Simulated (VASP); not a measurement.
# Ga2Te2O in VASP: notebook, part 2 of 2

VASP 6.6.1. The steps go on from the part before.

### 4 Single point, PBE

INCAR

```
SYSTEM = Ga2Te2O
ALGO = Normal ; EDIFF = 1E-7
ENCUT = 520 ; GGA = PE
ISIF = 2 ; ISMEAR = 0
LASPH = .TRUE. ; LCHARG = .FALSE.
LREAL = .FALSE. ; LWAVE = .FALSE.
NBANDS = 55 ; NELM = 60
PREC = Accurate ; SIGMA = 0.1
```

KPOINTS

```
k-points
0
G
  2 2 2
  0 0 0
```

POSCAR

```
Ga2Te2O
1.0
   -2.1284526213     -5.7952105892      3.0127678883
   -2.1009201715      5.7706143866      2.9839695464
   -4.2276470410      0.0053457606     -5.9951156468
Ga Te O
4 4 2
Direct
    0.6546644746      0.3719684637      0.9864648773
    0.1544115808      0.8722097720      0.4862080806
    0.3710771028      0.6531289942      0.9869158887
    0.8704405052      0.1528764671      0.4872394366
    0.9619609746      0.2799884319      0.8774879433
    0.4615603792      0.7798253991      0.3772763549
    0.2823687521      0.9631856033      0.8766139929
    0.7821585123      0.4632598379      0.3767976524
    0.5811178161      0.5819295495      0.9227495311
    0.0802399024      0.0816274809      0.4222462423
```

Launch:

```sh
$ cat potpaw_PBE.64/Ga_d/POTCAR potpaw_PBE.64/Te/POTCAR potpaw_PBE.64/O/POTCAR > POTCAR
$ mpirun -np 1 vasp_std > vasp.out
```

Wall time 2 min (1 thread of Intel Xeon 6975P-C (Granite Rapids), shared host); peak memory 0.46 GiB.

Results (log left out):

| Quantity | Value |
| --- | --- |
| Free energy | -40.8605 eV |
| Pressure | 0.1 GPa |
| Largest force | 0.043 eV/Å |
| Band gap on the k mesh | 1.45 eV |

Forces in eV/Å, atoms in the order of the input:
```
Ga  -0.004 -0.032 -0.009
Ga   0.001 -0.041 -0.012
Ga   0.002  0.032 -0.010
Ga   0.003  0.029  0.003
Te  -0.004 -0.012  0.008
Te  -0.003 -0.006  0.006
Te   0.002  0.012 -0.010
Te   0.002  0.007 -0.011
O    0.003  0.002  0.019
O   -0.002  0.009  0.016
```

Stress tensor (GPa, compression positive):
```
 0.13 -0.04  0.04
-0.04  0.16  0.03
 0.04  0.03  0.06
```

Levels at points of the mesh, in eV from the valence-band top:
| k point | band 42 | band 43 | band 44 | band 45 | band 46 | band 47 |
| --- | --- | --- | --- | --- | --- | --- |
| (0.00, 0.00, 0.00) | -0.48 | -0.25 | -0.12 | 1.45 | 2.01 | 2.93 |
| (0.50, 0.00, 0.00) | -0.71 | -0.33 | -0.32 | 2.65 | 2.66 | 3.18 |
| (0.00, 0.50, 0.00) | -0.71 | -0.31 | -0.31 | 2.66 | 2.67 | 3.18 |
| (0.50, 0.50, 0.00) | -0.57 | -0.50 | -0.12 | 2.02 | 2.20 | 2.50 |
| (0.00, 0.00, 0.50) | -0.48 | -0.05 | -0.05 | 1.92 | 1.92 | 3.71 |
| (0.50, 0.00, 0.50) | -0.53 | -0.32 | -0.02 | 2.12 | 2.23 | 2.74 |
| (0.00, 0.50, 0.50) | -0.52 | -0.32 | 0.00 | 2.13 | 2.23 | 2.72 |
| (0.50, 0.50, 0.50) | -1.03 | -0.31 | -0.30 | 2.42 | 2.42 | 3.13 |

Caveat: the k points lie up to 0.53 Å⁻¹ apart; spin-orbit coupling is left out, which moves the levels of the heavy elements. A k mesh can miss the band edges.

### 5 Relaxation of cell and atoms, PBE (atoms taken out)

INCAR

```
SYSTEM = Ga2Te2O
  ALGO = Normal
  EDIFF = 1E-6
  EDIFFG = -0.08
  ENCUT = 600
  GGA = PE
  IBRION = 2
  ISIF = 3
  ISMEAR = 0
  LASPH = .TRUE.
  LCHARG = .FALSE.
  LREAL = .FALSE.
  LWAVE = .FALSE.
  NELM = 100
  NSW = 36
  PREC = Accurate
  SIGMA = 0.15
```

KPOINTS

```
k-points
0
G
  4 4 4
  0 0 0
```

POSCAR

```
Ga2Te2O
1.0
   -2.0750000000      5.1000000000      2.6000000000
    2.0750000000     -5.1000000000      2.6000000000
    2.0750000000      5.1000000000     -2.6000000000
Ga Te O
2 2 1
Direct
    0.3450000000      0.0000000000      0.3450000000
    0.6550000000      0.0000000000      0.6550000000
    0.3800000000      0.2500000000      0.1300000000
    0.1200000000      0.2500000000      0.8700000000
    0.7000000000      0.2000000000      0.5000000000
```

Launch:

```sh
$ cat potpaw_PBE.64/Ga_d/POTCAR potpaw_PBE.64/Te/POTCAR potpaw_PBE.64/O/POTCAR > POTCAR
$ mpirun -np 1 vasp_std > vasp.out
```

Wall time 9.2 min (1 thread of Intel Xeon 6975P-C (Granite Rapids), shared host); peak memory 0.43 GiB.

It converged, with:

- Free energy: -20.4440 eV
- Relaxed volume: 27.92 Å³/atom
- Relaxed cell: a = 6.803 Å, b = 6.803 Å, c = 6.803 Å, α = 143.76°, β = 62.75°, γ = 130.64°
- Space group after relaxing (to 0.1 Å): Imm2 (No. 44)
- Energy gained by relaxing: 578.7 meV/atom
- Ionic steps: 14
- Pressure after relaxing: 0.1 GPa
- Largest force after relaxing: 0.074 eV/Å
- Band gap on the k mesh: 1.38 eV (least direct gap 1.55 eV)

Forces in eV/Å, atoms in the order of the input:
```
Ga   0.000 -0.036 -0.031
Ga   0.000  0.036 -0.031
Te   0.000 -0.010  0.068
Te   0.000  0.010  0.068
O    0.000  0.000 -0.074
```

The path:
```tsv
step	energy change (eV)	largest force (eV/Å)	pressure (GPa)	volume (Å³)
1	0.0000	3.9057	18.87	110.06
2	-2.0261	1.9542	-5.86	156.40
3	-2.2901	2.1010	-2.24	140.86
4	-2.7183	0.4044	0.16	138.73
5	-2.7205	0.3784	0.51	138.57
6	-2.8277	0.3098	-0.28	139.60
7	-2.8520	0.2927	-0.68	140.28
8	-2.8767	0.2032	0.24	137.88
9	-2.8785	0.1949	0.57	137.05
10	-2.8860	0.1930	-0.03	138.52
11	-2.8861	0.2036	-0.07	138.59
12	-2.8914	0.1192	0.01	139.32
13	-2.8915	0.1289	-0.02	139.46
14	-2.8937	0.0741	0.05	139.61
```

Final structure:
```cif
data_structure
_symmetry_space_group_name_H-M 'P 1'
_symmetry_Int_Tables_number 1
_cell_length_a 6.8026
_cell_length_b 6.8026
_cell_length_c 6.8026
_cell_angle_alpha 143.762
_cell_angle_beta 62.754
_cell_angle_gamma 130.636
_cell_volume 139.61
loop_
_atom_site_label
_atom_site_type_symbol
_atom_site_fract_x
_atom_site_fract_y
_atom_site_fract_z
_atom_site_occupancy
Ga1 Ga 0.39123 0.02980 0.36143 1
Ga2 Ga 0.66837 0.02980 0.63857 1
Te1 Te 0.38439 0.22990 0.15449 1
Te2 Te 0.07541 0.22990 0.84551 1
O1 O 0.68060 0.18060 0.50000 1
```

Levels at points of the mesh, in eV from the valence-band top:
```tsv
k point	band 19	band 20	band 21	band 22	band 23	band 24	band 25	band 26
(0.00, 0.00, 0.00)	-1.43	-0.51	-0.30	-0.18	1.37	2.95	3.79	4.89
(0.50, 0.00, 0.00)	-1.05	-0.87	-0.64	-0.08	1.98	2.19	4.09	4.53
(0.00, 0.50, 0.00)	-1.81	-1.56	-0.70	-0.66	1.82	3.53	4.37	5.68
(0.50, 0.50, 0.00)	-1.93	-1.60	-1.30	-0.43	2.64	2.70	3.19	4.20
(0.50, 0.50, 0.50)	-1.84	-0.83	-0.71	-0.13	1.89	2.61	2.84	4.60
```

Caveat: the cell differs from its parent crystal (atoms taken out); the volume moved by over 15 % at a fixed basis, so the end points are rough; spin-orbit coupling is left out, which moves the levels of the heavy elements; the relaxation stopped at a loose force limit of 0.08 eV/Å, so its end isn't a converged minimum. A k mesh can miss the band edges.

### 6 Summary

```csv
task,cell,k mesh,cutoff (eV),smearing,gap on the mesh (eV),pressure (GPa),largest force (eV/Å)
single point,"a = 6.816 Å, angles 143.8, 63.5, 129.7°, 5 atoms, atomic positions A",4 × 4 × 4,520,gaussian 0.15 eV,1.43,0.3,0.04
single point,"a = 6.834, b = 6.834, c = 7.299 Å, angles 100.3, 100.3, 115.4°, 10 atoms, atomic positions B",2 × 2 × 2,520,gaussian 0.1 eV,1.49,0.2,0.07
single point,"a = 6.870, b = 6.828, c = 7.336 Å, angles 100.3, 100.4, 115.2°, 10 atoms, atomic positions C",2 × 2 × 2,520,gaussian 0.1 eV,1.45,0.1,0.04
relaxation of cell and atoms,"relaxed from a = 6.089 Å, angles 140.2, 66.2, 129.4°, 5 atoms, atomic positions D",4 × 4 × 4,600,gaussian 0.15 eV,1.38,0.1,0.07
```

Alike in all rows: level PBE; potentials or basis VASP PAW PBE potentials, release 64 (Ga_d, Te, O); no spin polarisation.

Caveats: some runs use coarse meshes; spin-orbit coupling is left out, which moves the levels of the heavy elements; the volume moved by over 15 % at a fixed basis, so the end points are rough (at least some runs); the relaxation stopped at a loose force limit of 0.08 eV/Å, so its end isn't a converged minimum (at least some runs).

Total energies depend on the potentials used, so only differences within one code and one set of settings carry meaning.
